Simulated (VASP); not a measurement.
# K3Te2 (R-3c) in VASP: relaxation of cell and atoms with PBE

Aim: the relaxation of cell and atoms of K3Te2 with PBE.

Program: VASP 6.6.1. These are calculated values, not measurements. Logs are shortened: lines on timing, memory, paths and dates and some standing lists are left out, and cuts for length are marked.

### 1 The cell of the first run

Symmetry: R-3c, No. 167, trigonal system. The conventional cell has a = 9.805 Å, b = 9.805 Å, c = 15.062 Å, α = 90.00°, β = 90.00°, γ = 120.00°. K (site symmetry 2) has 6 Te at 3.47 to 4.60 Å and 6 K at 3.93 to 4.25 Å within 4.6 Å. Within 4.6 Å of Te (site symmetry 3) lie 9 K at 3.47 to 4.60 Å and 2 Te at 3.63 to 3.90 Å.

### 2 Relaxation of cell and atoms, PBE

The input, INCAR:

```
PREC = Accurate
ENCUT = 500
EDIFF = 1E-7
ISMEAR = 0
SIGMA = 0.02
LREAL = False
LASPH = True
NELM = 120
ALGO = Normal
ISIF = 3
LWAVE = False
LCHARG = False
GGA = PE
IBRION = 2
NSW = 100
EDIFFG = -0.01
GGA_COMPAT = False
NELMIN = 4
```

The input, KPOINTS:

```
Automatic mesh
0
Gamma
  6 6 6
```

The input, POSCAR:

```
K3Te2
1.0
    4.9024475740      2.8304294265      5.0206362894
   -4.9024475740      2.8304294265      5.0206362894
    0.0000000000     -5.6608588531      5.0206362894
K Te
6 4
Direct
    0.0535270764      0.4464729236      0.7500000000
    0.7500000000      0.0535270764      0.4464729236
    0.4464729236      0.7500000000      0.0535270764
    0.9464729236      0.5535270764      0.2500000000
    0.2500000000      0.9464729236      0.5535270764
    0.5535270764      0.2500000000      0.9464729236
    0.8793737172      0.8793737172      0.8793737172
    0.6206262828      0.6206262828      0.6206262828
    0.1206262828      0.1206262828      0.1206262828
    0.3793737172      0.3793737172      0.3793737172
```

Potentials or basis: VASP PAW PBE potentials, release 64 (K_sv, Te).

Started as:

```sh
$ cat potpaw_PBE.64/K_sv/POTCAR potpaw_PBE.64/Te/POTCAR > POTCAR
$ mpirun -np 1 vasp_std > vasp.out
```

OUTCAR:

```text
PREC = Accurate
   ENCUT = 500
   EDIFF = 1E-7
   ISMEAR = 0
   LREAL = False
   LASPH = True
   NELM = 120
   ISIF = 3
   GGA = PE
   IBRION = 2
   NSW = 100
   EDIFFG = -0.01
   NELMIN = 4

 ion  position               nearest neighbor table
   1  0.054  0.446  0.750-   9 3.47  10 3.47   7 3.56   8 3.56
   2  0.750  0.054  0.446-   9 3.47  10 3.47   8 3.56   7 3.56
   3  0.446  0.750  0.054-  10 3.47   9 3.47   7 3.56   8 3.56
   4  0.946  0.554  0.250-   7 3.47   8 3.47   9 3.56  10 3.56
   5  0.250  0.946  0.554-   7 3.47   8 3.47  10 3.56   9 3.56
   6  0.554  0.250  0.946-   8 3.47   7 3.47   9 3.56  10 3.56
   7  0.879  0.879  0.879-   5 3.47   4 3.47   6 3.47   3 3.56   1 3.56   2 3.56   9 3.63
   8  0.621  0.621  0.621-   6 3.47   4 3.47   5 3.47   2 3.56   1 3.56   3 3.56  10 3.63
   9  0.121  0.121  0.121-   2 3.47   1 3.47   3 3.47   6 3.56   4 3.56   5 3.56   7 3.63
  10  0.379  0.379  0.379-   3 3.47   1 3.47   2 3.47   5 3.56   4 3.56   6 3.56   8 3.63

  LATTYP: Found a trigonal (rhomboedric) cell.
 ALAT       =     7.5665125193
 COS(alpha) =     0.1604155200

  Lattice vectors:

 A1 = (   4.9024475740,   2.8304294265,   5.0206362894)
 A2 = (  -4.9024475740,   2.8304294265,   5.0206362894)
 A3 = (   0.0000000000,  -5.6608588531,   5.0206362894)

Analysis of symmetry for initial positions (statically):
=====================================================================
 Subroutine PRICEL returns:
 Original cell was already a primitive cell.

 Routine SETGRP: Setting up the symmetry group for a
 trigonal (rhombohedral) supercell.

 Subroutine GETGRP returns: Found 12 space group operations
 (whereof  6 operations were pure point group operations)
 out of a pool of 12 trial point group operations.

The static configuration has the point symmetry S_6 .
 The point group associated with its full space group is D_3d.

Analysis of symmetry for dynamics (positions and initial velocities):
=====================================================================
 Subroutine PRICEL returns:
 Original cell was already a primitive cell.

 Routine SETGRP: Setting up the symmetry group for a
 trigonal (rhombohedral) supercell.

 Subroutine GETGRP returns: Found 12 space group operations
 (whereof  6 operations were pure point group operations)
 out of a pool of 12 trial point group operations.

The dynamic configuration has the point symmetry S_6 .
 The point group associated with its full space group is D_3d.

 Subroutine INISYM returns: Found 12 space group operations
 (whereof  6 operations are pure point group operations),
 and found     1 'primitive' translations

----------------------------------------------------------------------------------------

                                     Primitive cell

  volume of cell :     417.9991

  direct lattice vectors                    reciprocal lattice vectors
     4.902447574  2.830429426  5.020636289     0.101989872  0.058883880  0.066392647
    -4.902447574  2.830429426  5.020636289    -0.101989872  0.058883880  0.066392647
     0.000000000 -5.660858853  5.020636289     0.000000000 -0.117767760  0.066392647

  length of vectors
     7.566512519  7.566512519  7.566512519     0.135193302  0.135193302  0.135193302

  position of ions in fractional coordinates (direct lattice)
     0.053527076  0.446472924  0.750000000
     0.750000000  0.053527076  0.446472924
     0.446472924  0.750000000  0.053527076
     0.946472924  0.553527076  0.250000000
     0.250000000  0.946472924  0.553527076
     0.553527076  0.250000000  0.946472924
     0.879373717  0.879373717  0.879373717
     0.620626283  0.620626283  0.620626283
     0.120626283  0.120626283  0.120626283
[... 109 lines left out ...]
  Thomas-Fermi vector in A             =   2.062424
   LORBIT       =      0    0 simple, 1 ext, 2 COOP (PROOUT), +10 PAW based schemes
   GGA     = PE    functional components
   LHFCALC =     F    Hartree Fock is set to
   AEXX    =    0.0000 exact exchange contribution
   IVDW    =     0    specifies the selected vdW correction
   LEPSILON=     F    determine dielectric tensor
   LRPA    =     F    only Hartree local field effects (RPA)
 conjugate gradient relaxation of ions
 non-spin polarized calculation
 Gauss-broadening in eV      SIGMA  =   0.02
  energy-cutoff  :      500.00
  volume of cell :      418.00
 maximum number of plane-waves:     10642
   NGX = 27   NGY = 27   NGZ = 27

--------------------------------------- Ionic step        1  -------------------------------------------

 number of electron      77.9999987 magnetization

 Free energy of the ion-electron system (eV)
  ---------------------------------------------------
  ext. energy  EPLUGINS =         0.00000000
  ---------------------------------------------------
  free energy    TOTEN  =       -27.41872196 eV

  energy without entropy =      -27.41694060  energy(sigma->0) =      -27.41783128

------------------------ aborting loop because EDIFF is reached ----------------------------------------

  FORCE on cell =-STRESS in cart. coord.  units (eV):
  Direction    XX          YY          ZZ          XY          YZ          ZX
  --------------------------------------------------------------------------------------
  -------------------------------------------------------------------------------------
  Total        0.2489595      0.2489595      0.0985472     -0.0000000     -0.0000000      0.0000000
  in kB        0.9542541      0.9542541      0.3777285     -0.0000000     -0.0000000      0.0000000
  external PRESSURE =       0.7620789 kB  Pullay stress =       0.0000000 kB

 VOLUME and BASIS-vectors are now :
 -----------------------------------------------------------------------------
  energy-cutoff  :      500.00
  volume of cell :      418.00
      direct lattice vectors                 reciprocal lattice vectors
     4.902447574  2.830429426  5.020636289     0.101989872  0.058883880  0.066392647
    -4.902447574  2.830429426  5.020636289    -0.101989872  0.058883880  0.066392647
     0.000000000 -5.660858853  5.020636289     0.000000000 -0.117767760  0.066392647

 POSITION                                       TOTAL-FORCE (eV/Angst)
 -----------------------------------------------------------------------------------
     -1.92640     -2.83043      6.27580        -0.004734     -0.000000     -0.000000
      3.41442     -0.25309      6.27580         0.002367     -0.004100     -0.000000
     -1.48803      3.08352      6.27580         0.002367      0.004100     -0.000000
      1.92640      2.83043      8.78611         0.004734      0.000000     -0.000000
     -3.41442      0.25309      8.78611        -0.002367      0.004100     -0.000000
      1.48803     -3.08352      8.78611        -0.002367     -0.004100     -0.000000
      0.00000     -0.00000     13.24505         0.000000     -0.000000      0.004505
      0.00000     -0.00000      9.34782         0.000000      0.000000     -0.004505
      0.00000     -0.00000      1.81686         0.000000      0.000000     -0.004505
      0.00000     -0.00000      5.71409         0.000000     -0.000000      0.004505
 -----------------------------------------------------------------------------------
    total drift:                                0.000000      0.000000      0.000000

  FREE ENERGIE OF THE ION-ELECTRON SYSTEM (eV)
  ---------------------------------------------------
  free  energy   TOTEN  =       -27.4187219610 eV

  energy  without entropy=      -27.4169406046  energy(sigma->0) =      -27.41783128

--------------------------------------- Ionic step        2  -------------------------------------------

 number of electron      77.9999986 magnetization

 Free energy of the ion-electron system (eV)
  ---------------------------------------------------
  ext. energy  EPLUGINS =         0.00000000
  ---------------------------------------------------
  free energy    TOTEN  =       -27.41916901 eV

  energy without entropy =      -27.41737795  energy(sigma->0) =      -27.41827348

 E-fermi :   1.8228     XC(G=0):  -7.3204

 val. band max:        1.8162541126   @ k =   0.5000   0.0000  -0.0000
 cond. band min:       1.8294169526   @ k =  -0.1667   0.5000   0.1667
 fundamental gap:      0.0131628400
 Fermi energy:         1.8227504832

 k-point     1 :       0.0000    0.0000    0.0000
  band No.  band energies     occupation
      1     -29.1880      2.00000
      2     -29.1796      2.00000
      3     -29.1796      2.00000
      4     -29.1710      2.00000
      5     -29.1710      2.00000
      6     -29.1641      2.00000
[... 1165 lines left out ...]
     45       4.9510      0.00000
     46       5.1020      0.00000

 [... further k-points ...]

------------------------ aborting loop because EDIFF is reached ----------------------------------------

  FORCE on cell =-STRESS in cart. coord.  units (eV):
  Direction    XX          YY          ZZ          XY          YZ          ZX
  --------------------------------------------------------------------------------------
  -------------------------------------------------------------------------------------
  Total        0.0902835      0.0902835      0.0380032      0.0000000     -0.0000000      0.0000000
  in kB        0.3450601      0.3450601      0.1452466      0.0000000     -0.0000000      0.0000000
  external PRESSURE =       0.2784556 kB  Pullay stress =       0.0000000 kB

 VOLUME and BASIS-vectors are now :
 -----------------------------------------------------------------------------
  energy-cutoff  :      500.00
  volume of cell :      419.20
      direct lattice vectors                 reciprocal lattice vectors
     4.908335643  2.833828905  5.023023190     0.101867524  0.058813243  0.066361098
    -4.908335643  2.833828905  5.023023190    -0.101867524  0.058813243  0.066361098
     0.000000000 -5.667657810  5.023023190     0.000000000 -0.117626485  0.066361098

 POSITION                                       TOTAL-FORCE (eV/Angst)
 -----------------------------------------------------------------------------------
     -1.92894     -2.83383      6.27878        -0.004629      0.000000     -0.000000
      3.41864     -0.25360      6.27878         0.002315     -0.004009      0.000000
     -1.48970      3.08742      6.27878         0.002315      0.004009     -0.000000
      1.92894      2.83383      8.79029         0.004629      0.000000     -0.000000
     -3.41864      0.25360      8.79029        -0.002315      0.004009     -0.000000
      1.48970     -3.08742      8.79029        -0.002315     -0.004009      0.000000
      0.00000     -0.00000     13.25156         0.000000     -0.000000      0.002941
      0.00000     -0.00000      9.35204         0.000000      0.000000     -0.002941
      0.00000     -0.00000      1.81751         0.000000      0.000000     -0.002941
      0.00000     -0.00000      5.71703         0.000000     -0.000000      0.002941
 -----------------------------------------------------------------------------------
    total drift:                               -0.000000      0.000000     -0.000000

  FREE ENERGIE OF THE ION-ELECTRON SYSTEM (eV)
  ---------------------------------------------------
  free  energy   TOTEN  =       -27.4191690123 eV

  energy  without entropy=      -27.4173779463  energy(sigma->0) =      -27.41827348

 reached required accuracy - stopping structural energy minimisation
```

Wall time 19 min (1 thread of Intel Xeon Platinum 8259CL at 2.50GHz (Skylake/Cascade Lake), shared host); peak memory 0.72 GiB.

What came out:

* Free energy: -27.4192 eV
* Relaxed volume: 41.92 Å³/atom
* Relaxed cell: a = 7.573 Å, b = 7.573 Å, c = 7.573 Å, α = 80.80°, β = 80.80°, γ = 80.80°
* Space group after relaxing (to 0.1 Å): R-3c (No. 167)
* Energy gained by relaxing: 0.0 meV/atom
* Ionic steps: 2
* Pressure after relaxing: 0.0 GPa
* Largest force after relaxing: 0.005 eV/Å
* Band gap on the k mesh: zero (bands 39 and 40 overlap by 0.08 eV)

Forces on the atoms (eV/Å):
```
K   -0.005  0.000  0.000
K    0.002 -0.004  0.000
K    0.002  0.004  0.000
K    0.005  0.000  0.000
K   -0.002  0.004  0.000
K   -0.002 -0.004  0.000
Te   0.000  0.000  0.003
Te   0.000  0.000 -0.003
Te   0.000  0.000 -0.003
Te   0.000  0.000  0.003
```

Step by step:
```csv
step,energy change (eV),largest force (eV/Å),pressure (GPa),volume (Å³)
1,0.0000,0.0047,0.08,418.00
2,-0.0004,0.0046,0.03,419.20
```

Final structure:
```
K Te
1.0
     4.90834    2.83383    5.02302
    -4.90834    2.83383    5.02302
     0.00000   -5.66766    5.02302
K Te
6 4
Direct
  0.05350 0.44650 0.75000
  0.75000 0.05350 0.44650
  0.44650 0.75000 0.05350
  0.94650 0.55350 0.25000
  0.25000 0.94650 0.55350
  0.55350 0.25000 0.94650
  0.87939 0.87939 0.87939
  0.62061 0.62061 0.62061
  0.12061 0.12061 0.12061
  0.37939 0.37939 0.37939
```

Caveat: spin-orbit coupling is left out, which moves the levels of the heavy elements.
